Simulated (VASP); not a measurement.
# MgSe (P6_3mc) in VASP: a series of runs

MgSe is run at these levels: PBEsol; tasks: electric field gradients.

All numbers are computed with VASP 6.6.1; they aren't measurements. Logs are shortened: lines on timing, memory, paths and dates and some standing lists are left out, and cuts for length are marked.

### Step 1. The cell of the first run

The structure is hexagonal, space group P6_3mc (No. 186). Conventional cell: a = 4.135 Å, b = 4.135 Å, c = 6.678 Å, α = 90.00°, β = 90.00°, γ = 120.00°. Within 3.3 Å of Mg (site symmetry 3m) lie 4 Se at 2.52 to 2.53 Å. Se (site symmetry 3m) has 4 Mg at 2.52 to 2.53 Å within 3.3 Å.

### Step 2. Electric field gradients, PBEsol (volume scaled by 0.94)

Input file INCAR:

```
  ALGO = Normal
  EDIFF = 1E-8
  ENCUT = 520
  GGA = PS
  GGA_COMPAT = F
  ISIF = 2
  ISMEAR = -1
  LASPH = T
  LCHARG = F
  LEFG = T
  LREAL = F
  LWAVE = F
  NBANDS = 16
  NELM = 120
  PREC = Accurate
  SIGMA = 0.01
```

Input file KPOINTS:

```
k-points
0
Gamma
  7 7 4
```

Input file POSCAR:

```
MgSe
1.0
    4.1352906406      0.0000000000      0.0000000000
   -2.0676453203      3.5812667468      0.0000000000
    0.0000000000      0.0000000000      6.6775620933
Mg Se
2 2
Direct
    0.6666666667      0.3333333333      0.4983122400
    0.3333333333      0.6666666667      0.9983122400
    0.6666666667      0.3333333333      0.8766877600
    0.3333333333      0.6666666667      0.3766877600
```

Potentials or basis: VASP PAW PBE potentials, release 64 (Mg, Se).

Started as:

```console
$ cat potpaw_PBE.64/Mg/POTCAR potpaw_PBE.64/Se/POTCAR > POTCAR
$ mpirun -np 1 vasp_std > vasp.out
```

OUTCAR:

```text
EDIFF = 1E-8
   ENCUT = 520
   GGA = PS
   ISIF = 2
   ISMEAR = -1
   LASPH = T
   LREAL = F
   NELM = 120
   PREC = Accurate

 ion  position               nearest neighbor table
   1  0.667  0.333  0.498-   4 2.52   4 2.52   4 2.52   3 2.53
   2  0.333  0.667  0.998-   3 2.52   3 2.52   3 2.52   4 2.53
   3  0.667  0.333  0.877-   2 2.52   2 2.52   2 2.52   1 2.53
   4  0.333  0.667  0.377-   1 2.52   1 2.52   1 2.52   2 2.53

  LATTYP: Found a hexagonal cell.
 ALAT       =     4.1352906406
 C/A-ratio  =     1.6147745524

  Lattice vectors:

 A1 = (   4.1352906406,   0.0000000000,   0.0000000000)
 A2 = (  -2.0676453203,   3.5812667468,   0.0000000000)
 A3 = (   0.0000000000,   0.0000000000,   6.6775620933)

Analysis of symmetry for initial positions (statically):
=====================================================================
 Subroutine PRICEL returns:
 Original cell was already a primitive cell.

 Routine SETGRP: Setting up the symmetry group for a
 hexagonal supercell.

 Subroutine GETGRP returns: Found 12 space group operations
 (whereof  6 operations were pure point group operations)
 out of a pool of 24 trial point group operations.

The static configuration has the point symmetry C_3v.
 The point group associated with its full space group is C_6v.

Analysis of symmetry for dynamics (positions and initial velocities):
=====================================================================
 Subroutine PRICEL returns:
 Original cell was already a primitive cell.

 Routine SETGRP: Setting up the symmetry group for a
 hexagonal supercell.

 Subroutine GETGRP returns: Found 12 space group operations
 (whereof  6 operations were pure point group operations)
 out of a pool of 24 trial point group operations.

The dynamic configuration has the point symmetry C_3v.
 The point group associated with its full space group is C_6v.

 Subroutine INISYM returns: Found 12 space group operations
 (whereof  6 operations are pure point group operations),
 and found     1 'primitive' translations

----------------------------------------------------------------------------------------

                                     Primitive cell

  volume of cell :      98.8919

  direct lattice vectors                    reciprocal lattice vectors
     4.135290641  0.000000000  0.000000000     0.241820971  0.139615403  0.000000000
    -2.067645320  3.581266747  0.000000000     0.000000000  0.279230806  0.000000000
     0.000000000  0.000000000  6.677562093     0.000000000  0.000000000  0.149755253

  length of vectors
     4.135290641  4.135290641  6.677562093     0.279230806  0.279230806  0.149755253

  position of ions in fractional coordinates (direct lattice)
     0.666666667  0.333333333  0.498312240
     0.333333333  0.666666667  0.998312240
     0.666666667  0.333333333  0.876687760
     0.333333333  0.666666667  0.376687760

  ion indices of the primitive-cell ions
   primitive index   ion index
                 1           1
                 2           2
                 3           3
                 4           4

----------------------------------------------------------------------------------------

 KPOINTS: k-points

Automatic generation of k-mesh.
 Grid dimensions read from file:
 generate k-points for:    7    7    4

 Generating k-lattice:

  Cartesian coordinates                     Fractional coordinates (reciprocal lattice)
     0.034545853  0.019945058  0.000000000     0.142857143  0.000000000  0.000000000
[... 41 lines left out ...]
   number of dos      NEDOS =    301   number of ions     NIONS =      4
   total plane-waves  NPLWV =  51200
   dimension x,y,z NGX =    32 NGY =   32 NGZ =   50
   dimension x,y,z NGXF=    64 NGYF=   64 NGZF=  100
   ions per type =               2   2
   NGX,Y,Z   is equivalent  to a cutoff of  12.86, 12.86, 12.45 a.u.
   NGXF,Y,Z  is equivalent  to a cutoff of  25.73, 25.73, 24.90 a.u.
 SYSTEM =  unknown system
   PREC   = accura    normal or accurate (medium, high low for compatibility)
   ISTART =      0    job   : 0-new  1-cont  2-samecut
   ICHARG =      2    charge: 1-file 2-atom 10-const
   ISPIN  =      1    spin polarized calculation?
   LNONCOLLINEAR =      F non collinear calculations
   LSORBIT =      F    spin-orbit coupling
   LASPH  =      T    aspherical Exc in radial PAW
   ENCUT  =  520.0 eV  38.22 Ry    6.18 a.u.   7.69  7.69 12.42*2*pi/ulx,y,z
   NELM   =    120;   NELMIN=  2; NELMDL= -5     # of ELM steps
   EDIFF  = 0.1E-07   stopping-criterion for ELM
   LREAL  =      F    real-space projection
   EDIFFG = 0.1E-06   stopping-criterion for IOM
   NSW    =      0    number of steps for IOM
   IBRION =     -1    ionic relax: 0-MD 1-quasi-New 2-CG
   NFREE  =      0    steps in history (QN), initial steepest desc. (CG)
   ISIF   =      2    stress and relaxation
   ISYM   =      2    0-nonsym 1-usesym 2-fastsym
   POTIM  = 0.5000    time-step for ionic-motion
   TEBEG  =    0.0;   TEEND  =   0.0 temperature during run
   PSTRESS=    0.0 pullay stress
   NELECT =      16.0000    total number of electrons
   NUPDOWN=      -1.0000    fix difference up-down
   EMIN   =  10.00;   EMAX   =-10.00  energy-range for DOS
   EFERMI =   0.00;   METHOD = LEGACY
   ISMEAR =    -1;   SIGMA  =   0.01  broadening in eV -4-tet -1-fermi 0-gaus
   EFERMI_NEDOS =   21; number of points for ismear=-14 and -15
   IALGO  =     38    algorithm
   IMIX   =      4    mixing-type and parameters
     AMIX     =   0.40;   BMIX     =  1.00
     AMIX_MAG =   1.60;   BMIX_MAG =  1.00
  volume/ion in A,a.u.               =      24.72       166.84
  Fermi-wavevector in a.u.,A,eV,Ry     =   0.892061  1.685751 10.827150  0.795773
  Thomas-Fermi vector in A             =   2.013962
   LORBIT       =      0    0 simple, 1 ext, 2 COOP (PROOUT), +10 PAW based schemes
   GGA     = PS    functional components
   LHFCALC =     F    Hartree Fock is set to
   AEXX    =    0.0000 exact exchange contribution
   IVDW    =     0    specifies the selected vdW correction
   LEPSILON=     F    determine dielectric tensor
   LRPA    =     F    only Hartree local field effects (RPA)
 non-spin polarized calculation
  energy-cutoff  :      520.00
  volume of cell :       98.89
 maximum number of plane-waves:      2707
 NGX is ok and might be reduce to    32
   NGX = 15   NGY = 15   NGZ = 25

 number of electron      16.0000001 magnetization

 Free energy of the ion-electron system (eV)
  ---------------------------------------------------
  ext. energy  EPLUGINS =         0.00000000
  ---------------------------------------------------
  free energy    TOTEN  =       -15.98238988 eV

  energy without entropy =      -15.98238988  energy(sigma->0) =      -15.98238988

 E-fermi :   1.2656     XC(G=0):  -8.5800

 val. band max:        1.0181318730   @ k =   0.0000   0.0000   0.0000
 cond. band min:       3.8063582560   @ k =   0.0000   0.0000   0.0000
 fundamental gap:      2.7882263830
 Fermi energy:         1.2655903998

 k-point     1 :       0.0000    0.0000    0.0000
  band No.  band energies     occupation
      1     -10.8870      2.00000
      2     -10.2121      2.00000
      3      -2.5112      2.00000
      4       0.4781      2.00000
      5       0.4781      2.00000
      6       0.9522      2.00000
[... 433 lines left out ...]
      3      -2.0789      2.00000
      4      -2.0789      2.00000
      5      -0.9882      2.00000
      6      -0.9882      2.00000
[... 8 lines left out ...]
     15       9.4889      0.00000
     16       9.4889      0.00000

------------------------ aborting loop because EDIFF is reached ----------------------------------------

  FORCE on cell =-STRESS in cart. coord.  units (eV):
  Direction    XX          YY          ZZ          XY          YZ          ZX
  --------------------------------------------------------------------------------------
  -------------------------------------------------------------------------------------
  Total        1.9035032      1.9035032      1.8225960      0.0000000      0.0000000      0.0000000
  in kB       30.8392309     30.8392309     29.5284302      0.0000000      0.0000000      0.0000000
  external PRESSURE =      30.4022973 kB  Pullay stress =       0.0000000 kB

 VOLUME and BASIS-vectors are now :
 -----------------------------------------------------------------------------
  energy-cutoff  :      520.00
  volume of cell :       98.89
      direct lattice vectors                 reciprocal lattice vectors
     4.135290641  0.000000000  0.000000000     0.241820971  0.139615403  0.000000000
    -2.067645320  3.581266747  0.000000000     0.000000000  0.279230806  0.000000000
     0.000000000  0.000000000  6.677562093     0.000000000  0.000000000  0.149755253

 POSITION                                       TOTAL-FORCE (eV/Angst)
 -----------------------------------------------------------------------------------
      2.06765      1.19376      3.32751        -0.000000     -0.000000     -0.019682
     -0.00000      2.38751      6.66629        -0.000000     -0.000000     -0.019682
      2.06765      1.19376      5.85414         0.000000     -0.000000      0.019682
     -0.00000      2.38751      2.51536        -0.000000      0.000000      0.019682
 -----------------------------------------------------------------------------------
    total drift:                               -0.000000     -0.000000     -0.000934

  FREE ENERGIE OF THE ION-ELECTRON SYSTEM (eV)
  ---------------------------------------------------
  free  energy   TOTEN  =       -15.9823898835 eV

  energy  without entropy=      -15.9823898835  energy(sigma->0) =      -15.98238988

 Electric field gradients (V/A^2)
---------------------------------------------------------------------
 ion       V_xx      V_yy      V_zz      V_xy      V_xz      V_yz
---------------------------------------------------------------------
   1      -0.433    -0.433     0.866    -0.000    -0.000     0.000
   2      -0.433    -0.433     0.866    -0.000     0.000    -0.000
   3       0.105     0.105    -0.211     0.000     0.000    -0.000
   4       0.105     0.105    -0.211     0.000    -0.000     0.000
---------------------------------------------------------------------

 Electric field gradients after diagonalization (V/A^2)
 (convention: |V_zz| > |V_xx| > |V_yy|)
----------------------------------------------------------------------
 ion       V_xx      V_yy      V_zz     asymmetry (V_yy - V_xx)/ V_zz
----------------------------------------------------------------------
   1      -0.433    -0.433     0.866       0.000
   2      -0.433    -0.433     0.866       0.000
   3       0.106     0.105    -0.211       0.002
   4       0.106     0.105    -0.211       0.002
----------------------------------------------------------------------

           NMR quadrupolar parameters

 Cq : quadrupolar parameter    Cq=e*Q*V_zz/h
 eta: asymmetry parameters     (V_yy - V_xx)/ V_zz
 Q  : nuclear electric quadrupole moment in mb (millibarn)
----------------------------------------------------------------------
 ion       Cq(MHz)       eta       Q (mb)
----------------------------------------------------------------------
   1       0.002       0.000       1.000
   2       0.002       0.000       1.000
   3      -0.001       0.002       1.000
   4      -0.001       0.002       1.000
----------------------------------------------------------------------
```

It took 28 s on 1 thread of Intel Xeon Platinum 8488C (Sapphire Rapids), shared host; peak memory 0.23 GiB.

Results:

```yaml
Free_energy: -15.9824 eV
Pressure: 3.0 GPa
Largest_force: 0.020 eV/Å
Band_gap_on_the_k_mesh: 2.79 eV, direct
```

Forces on the atoms (eV/Å):
```
Mg   0.000  0.000 -0.020
Mg   0.000  0.000 -0.020
Se   0.000  0.000  0.020
Se   0.000  0.000  0.020
```

Stress tensor (GPa, compression positive):
```
3.08 0.00 0.00
0.00 3.08 0.00
0.00 0.00 2.95
```

Electric field gradients, principal values (V/Å²):
```
atom   least  middle  greatest (by size)
1 Mg  -0.433  -0.433               0.866
2 Mg  -0.433  -0.433               0.866
3 Se   0.105   0.106              -0.211
4 Se   0.105   0.106              -0.211
```

Caveat: without QUAD_EFG the Cq values of the log hold for a quadrupole moment of 1 mb, not for the nuclei; the PAW data sets were made with another functional, which shifts forces and pressure a little.

[end of part 1 of 3]
